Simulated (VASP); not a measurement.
# TiGeRu4 (P6/mmm) in VASP: single point with PBE

Aim: the single point of TiGeRu4 with PBE.

Everything below comes from runs of VASP 6.6.1. Logs are shortened: lines on timing, memory, paths and dates and some standing lists are left out, and cuts for length are marked.

## (1) The cell of the first run

It takes space group P6/mmm (No. 191, hexagonal). The conventional cell has a = 4.321 Å, b = 4.321 Å, c = 5.449 Å, α = 90.00°, β = 90.00°, γ = 120.00°. Within 3.6 Å of Ti (site symmetry 6/mmm) lie 2 Ge at 2.72 Å and 12 Ru at 2.88 Å. Within 3.6 Å of Ge (site symmetry 6/mmm) lie 2 Ti at 2.72 Å and 12 Ru at 2.80 Å. Ru (site symmetry 3m) has 5 Ru at 2.49 to 2.89 Å and 3 Ge at 2.80 Å and 3 Ti at 2.88 Å within 3.3 Å.

The cell was generated, and may not be a known phase.

## (2) Single point, PBE

The input, INCAR:

```
PREC = Accurate
ENCUT = 500
EDIFF = 1E-6
ISMEAR = 0
SIGMA = 0.2
LREAL = F
LASPH = T
NELM = 120
ALGO = Normal
ISIF = 2
LWAVE = F
LCHARG = T
GGA = PE
LELF = T
LVHAR = T
NBANDS = 50
GGA_COMPAT = F
```

The input, KPOINTS:

```
regular mesh
0
Gamma
  5 5 3
```

The input, POSCAR:

```
TiGeRu4
1.0
    4.3210389755     -0.0000000036      0.0000000000
   -2.1605194846      3.7421295253      0.0000000000
    0.0000000000      0.0000000000      5.4486228431
Ti Ge Ru
1 1 4
Direct
    0.0000000000      0.0000000000      0.0000000000
    0.0000000000      0.0000000000      0.5000000000
    0.3333333333      0.6666666667      0.7350604540
    0.3333333333      0.6666666667      0.2649395460
    0.6666666667      0.3333333333      0.7350604540
    0.6666666667      0.3333333333      0.2649395460
```

Potentials or basis: VASP PAW PBE potentials, release 64 (Ti_sv, Ge_d, Ru_pv).

Run with:

```bash
$ cat potpaw_PBE.64/Ti_sv/POTCAR potpaw_PBE.64/Ge_d/POTCAR potpaw_PBE.64/Ru_pv/POTCAR > POTCAR
$ mpirun -np 1 vasp_std > vasp.out
```

OUTCAR:

```text
PREC = Accurate
   ENCUT = 500
   EDIFF = 1E-6
   ISMEAR = 0
   LREAL = F
   LASPH = T
   NELM = 120
   ISIF = 2
   GGA = PE

 ion  position               nearest neighbor table
   1  0.000  0.000  0.000-   2 2.72   2 2.72   4 2.88   5 2.88   6 2.88   3 2.88   3 2.88   4 2.88
                             5 2.88   6 2.88   5 2.88   6 2.88   3 2.88   4 2.88
   2  0.000  0.000  0.500-   1 2.72   1 2.72   4 2.80   5 2.80   6 2.80   3 2.80   3 2.80   4 2.80
                             5 2.80   6 2.80   5 2.80   6 2.80   3 2.80   4 2.80
   3  0.333  0.667  0.735-   5 2.49   5 2.49   5 2.49   4 2.56   2 2.80   2 2.80   2 2.80   1 2.88
                             1 2.88   1 2.88   4 2.89
   4  0.333  0.667  0.265-   6 2.49   6 2.49   6 2.49   3 2.56   2 2.80   2 2.80   2 2.80   1 2.88
                             1 2.88   1 2.88   3 2.89
   5  0.667  0.333  0.735-   3 2.49   3 2.49   3 2.49   6 2.56   2 2.80   2 2.80   2 2.80   1 2.88
                             1 2.88   1 2.88   6 2.89
   6  0.667  0.333  0.265-   4 2.49   4 2.49   4 2.49   5 2.56   2 2.80   2 2.80   2 2.80   1 2.88
                             1 2.88   1 2.88   5 2.89

  LATTYP: Found a hexagonal cell.
 ALAT       =     4.3210389755
 C/A-ratio  =     1.2609520243

  Lattice vectors:

 A1 = (   4.3210389755,  -0.0000000036,   0.0000000000)
 A2 = (  -2.1605194846,   3.7421295253,   0.0000000000)
 A3 = (   0.0000000000,   0.0000000000,   5.4486228431)

Analysis of symmetry for initial positions (statically):
=====================================================================
 Subroutine PRICEL returns:
 Original cell was already a primitive cell.

 Routine SETGRP: Setting up the symmetry group for a
 hexagonal supercell.

 Subroutine GETGRP returns: Found 24 space group operations
 (whereof 24 operations were pure point group operations)
 out of a pool of 24 trial point group operations.

The static configuration has the point symmetry D_6h.

Analysis of symmetry for dynamics (positions and initial velocities):
=====================================================================
 Subroutine PRICEL returns:
 Original cell was already a primitive cell.

 Routine SETGRP: Setting up the symmetry group for a
 hexagonal supercell.

 Subroutine GETGRP returns: Found 24 space group operations
 (whereof 24 operations were pure point group operations)
 out of a pool of 24 trial point group operations.

The dynamic configuration has the point symmetry D_6h.

 Subroutine INISYM returns: Found 24 space group operations
 (whereof 24 operations are pure point group operations),
 and found     1 'primitive' translations

----------------------------------------------------------------------------------------

                                     Primitive cell

  volume of cell :      88.1036

  direct lattice vectors                    reciprocal lattice vectors
     4.321038975 -0.000000004  0.000000000     0.231425823  0.133613761  0.000000000
    -2.160519485  3.742129525  0.000000000     0.000000000  0.267227522  0.000000000
     0.000000000  0.000000000  5.448622843     0.000000000  0.000000000  0.183532615

  length of vectors
     4.321038975  4.321038975  5.448622843     0.267227522  0.267227522  0.183532615

  position of ions in fractional coordinates (direct lattice)
     0.000000000  0.000000000  0.000000000
     0.000000000  0.000000000  0.500000000
     0.333333333  0.666666667  0.735060454
     0.333333333  0.666666667  0.264939546
     0.666666667  0.333333333  0.735060454
     0.666666667  0.333333333  0.264939546

  ion indices of the primitive-cell ions
   primitive index   ion index
                 1           1
                 2           2
                 3           3
                 4           4
                 5           5
                 6           6

----------------------------------------------------------------------------------------

 KPOINTS: regular mesh

Automatic generation of k-mesh.
 Grid dimensions read from file:
 generate k-points for:    5    5    3

 Generating k-lattice:

  Cartesian coordinates                     Fractional coordinates (reciprocal lattice)
     0.046285165  0.026722752  0.000000000     0.200000000  0.000000000  0.000000000
     0.000000000  0.053445504  0.000000000     0.000000000  0.200000000  0.000000000
     0.000000000  0.000000000  0.061177538     0.000000000  0.000000000  0.333333333

  Length of vectors
     0.053445504  0.053445504  0.061177538

  Shift w.r.t. Gamma in fractional coordinates (k-lattice)
     0.000000000  0.000000000  0.000000000

 Subroutine IBZKPT returns following result:
 ===========================================

 Found     10 irreducible k-points:

 Following reciprocal coordinates:
            Coordinates               Weight
  0.000000  0.000000  0.000000      1.000000
  0.200000  0.000000  0.000000      6.000000
  0.400000 -0.000000  0.000000      6.000000
  0.200000  0.200000  0.000000      6.000000
  0.400000  0.200000  0.000000      6.000000
  0.000000  0.000000  0.333333      2.000000
  0.200000  0.000000  0.333333     12.000000
  0.400000 -0.000000  0.333333     12.000000
  0.200000  0.200000  0.333333     12.000000
  0.400000  0.200000  0.333333     12.000000
   k-points           NKPTS =     10   k-points in BZ     NKDIM =     10   number of bands    NBANDS=     50
   number of dos      NEDOS =    301   number of ions     NIONS =      6
   total plane-waves  NPLWV =  40960
   dimension x,y,z NGX =    32 NGY =   32 NGZ =   40
   dimension x,y,z NGXF=    64 NGYF=   64 NGZF=   80
   ions per type =               1   1   4
   NGX,Y,Z   is equivalent  to a cutoff of  12.31, 12.31, 12.20 a.u.
   NGXF,Y,Z  is equivalent  to a cutoff of  24.62, 24.62, 24.41 a.u.
 SYSTEM =  unknown system
   PREC   = accura    normal or accurate (medium, high low for compatibility)
   ISTART =      0    job   : 0-new  1-cont  2-samecut
   ICHARG =      2    charge: 1-file 2-atom 10-const
   ISPIN  =      1    spin polarized calculation?
   LNONCOLLINEAR =      F non collinear calculations
   LSORBIT =      F    spin-orbit coupling
   LASPH  =      T    aspherical Exc in radial PAW
   ENCUT  =  500.0 eV  36.75 Ry    6.06 a.u.   7.88  7.88  9.93*2*pi/ulx,y,z
   NELM   =    120;   NELMIN=  2; NELMDL= -5     # of ELM steps
   EDIFF  = 0.1E-05   stopping-criterion for ELM
   LREAL  =      F    real-space projection
   EDIFFG = 0.1E-04   stopping-criterion for IOM
   NSW    =      0    number of steps for IOM
   IBRION =     -1    ionic relax: 0-MD 1-quasi-New 2-CG
   NFREE  =      0    steps in history (QN), initial steepest desc. (CG)
   ISIF   =      2    stress and relaxation
   ISYM   =      2    0-nonsym 1-usesym 2-fastsym
   POTIM  = 0.5000    time-step for ionic-motion
   TEBEG  =    0.0;   TEEND  =   0.0 temperature during run
   PSTRESS=    0.0 pullay stress
   NELECT =      82.0000    total number of electrons
   NUPDOWN=      -1.0000    fix difference up-down
   EMIN   =  10.00;   EMAX   =-10.00  energy-range for DOS
   EFERMI =   0.00;   METHOD = LEGACY
   ISMEAR =     0;   SIGMA  =   0.20  broadening in eV -4-tet -1-fermi 0-gaus
   EFERMI_NEDOS =   21; number of points for ismear=-14 and -15
   IALGO  =     38    algorithm
   IMIX   =      4    mixing-type and parameters
     AMIX     =   0.40;   BMIX     =  1.00
     AMIX_MAG =   1.60;   BMIX_MAG =  1.00
  volume/ion in A,a.u.               =      14.68        99.09
  Fermi-wavevector in a.u.,A,eV,Ry     =   1.598386  3.020511 34.760657  2.554836
  Thomas-Fermi vector in A             =   2.695843
   LORBIT       =      0    0 simple, 1 ext, 2 COOP (PROOUT), +10 PAW based schemes
   GGA     = PE    functional components
   LHFCALC =     F    Hartree Fock is set to
   AEXX    =    0.0000 exact exchange contribution
   IVDW    =     0    specifies the selected vdW correction
   LEPSILON=     F    determine dielectric tensor
   LRPA    =     F    only Hartree local field effects (RPA)
 non-spin polarized calculation
 Gauss-broadening in eV      SIGMA  =   0.20
  energy-cutoff  :      500.00
  volume of cell :       88.10
 maximum number of plane-waves:      2253
 NGX is ok and might be reduce to    32

 number of electron      82.0000012 magnetization

 Free energy of the ion-electron system (eV)
  ---------------------------------------------------
  ext. energy  EPLUGINS =         0.00000000
  ---------------------------------------------------
  free energy    TOTEN  =       -49.61877063 eV

  energy without entropy =      -49.53425956  energy(sigma->0) =      -49.57651509

 E-fermi :  11.2284     XC(G=0): -13.2001

 val. band max:       11.2200639138   @ k =   0.4000   0.2000   0.0000
 cond. band min:      11.2519194275   @ k =   0.2000   0.0000   0.3333
 fundamental gap:      0.0318555137
 Fermi energy:        11.2284057819

 k-point     1 :       0.0000    0.0000    0.0000
  band No.  band energies     occupation
      1     -46.0335      2.00000
      2     -32.0683      2.00000
      3     -32.0683      2.00000
      4     -31.9980      2.00000
      5     -31.9980      2.00000
      6     -31.8962      2.00000
[... 42 lines left out ...]
     49      13.6972      0.00000
     50      14.3082      0.00000

 k-point     2 :       0.2000    0.0000    0.0000
  band No.  band energies     occupation
      1     -46.0335      2.00000
      2     -32.0915      2.00000
      3     -32.0204      2.00000
      4     -32.0197      2.00000
      5     -31.9506      2.00000
      6     -31.8793      2.00000
[... 42 lines left out ...]
     49      13.8226      0.00000
     50      13.8590      0.00000

 k-point     3 :       0.4000   -0.0000    0.0000
  band No.  band energies     occupation
      1     -46.0334      2.00000
      2     -32.1261      2.00000
      3     -32.0522      2.00000
      4     -31.9184      2.00000
      5     -31.8513      2.00000
      6     -31.8393      2.00000
[... 360 lines left out ...]
     49      13.4364      0.00000
     50      14.2238      0.00000

 k-point    10 :       0.4000    0.2000    0.3333
  band No.  band energies     occupation
      1     -46.0334      2.00000
      2     -32.1425      2.00000
      3     -32.0903      2.00000
      4     -31.8060      2.00000
      5     -31.7600      2.00000
      6     -31.7264      2.00000
[... 42 lines left out ...]
     49      13.4393      0.00000
     50      13.5008      0.00000

------------------------ aborting loop because EDIFF is reached ----------------------------------------

  FORCE on cell =-STRESS in cart. coord.  units (eV):
  Direction    XX          YY          ZZ          XY          YZ          ZX
  --------------------------------------------------------------------------------------
  -------------------------------------------------------------------------------------
  Total        0.1149023      0.1149023      0.0466585      0.0000000      0.0000000      0.0000000
  in kB        2.0895152      2.0895152      0.8484926      0.0000000      0.0000000      0.0000000
  external PRESSURE =       1.6758410 kB  Pullay stress =       0.0000000 kB

 VOLUME and BASIS-vectors are now :
 -----------------------------------------------------------------------------
  energy-cutoff  :      500.00
  volume of cell :       88.10
      direct lattice vectors                 reciprocal lattice vectors
     4.321038975 -0.000000004  0.000000000     0.231425823  0.133613761  0.000000000
    -2.160519485  3.742129525  0.000000000     0.000000000  0.267227522  0.000000000
     0.000000000  0.000000000  5.448622843     0.000000000  0.000000000  0.183532615

 POSITION                                       TOTAL-FORCE (eV/Angst)
 -----------------------------------------------------------------------------------
      0.00000      0.00000      0.00000        -0.000000     -0.000000      0.000000
      0.00000      0.00000      2.72431        -0.000000     -0.000000      0.000000
      0.00000      2.49475      4.00507         0.000000      0.000000      0.012881
      0.00000      2.49475      1.44356         0.000000      0.000000     -0.012881
      2.16052      1.24738      4.00507        -0.000000     -0.000000      0.012881
      2.16052      1.24738      1.44356         0.000000     -0.000000     -0.012881
 -----------------------------------------------------------------------------------
    total drift:                               -0.000000      0.000000      0.000000

  FREE ENERGIE OF THE ION-ELECTRON SYSTEM (eV)
  ---------------------------------------------------
  free  energy   TOTEN  =       -49.6187706261 eV

  energy  without entropy=      -49.5342595582  energy(sigma->0) =      -49.57651509
```

Wall time 40 s (1 thread of Intel Xeon (Emerald Rapids), shared host); peak memory 0.21 GiB.

What came out:

* Free energy: -49.6188 eV
* Pressure: 0.2 GPa
* Largest force: 0.013 eV/Å
* Band gap on the k mesh: zero (bands 41 and 42 overlap by 0.62 eV)

Forces in eV/Å, atoms in the order of the input:
```
Ti   0.000  0.000  0.000
Ge   0.000  0.000  0.000
Ru   0.000  0.000  0.013
Ru   0.000  0.000 -0.013
Ru   0.000  0.000  0.013
Ru   0.000  0.000 -0.013
```

Levels at points of the mesh, in eV from the Fermi level:
| k point | band 39 | band 40 | band 41 | band 42 | band 43 | band 44 |
| --- | --- | --- | --- | --- | --- | --- |
| (0.00, 0.00, 0.00) | -1.20 | -1.20 | 0.34 | 0.34 | 0.72 | 0.72 |

Caveat: the k points lie up to 0.38 Å⁻¹ apart, too coarse for converged energies and pressures of a metal.

The gap in the log of VASP goes by the Fermi energy; the results here count the filled bands.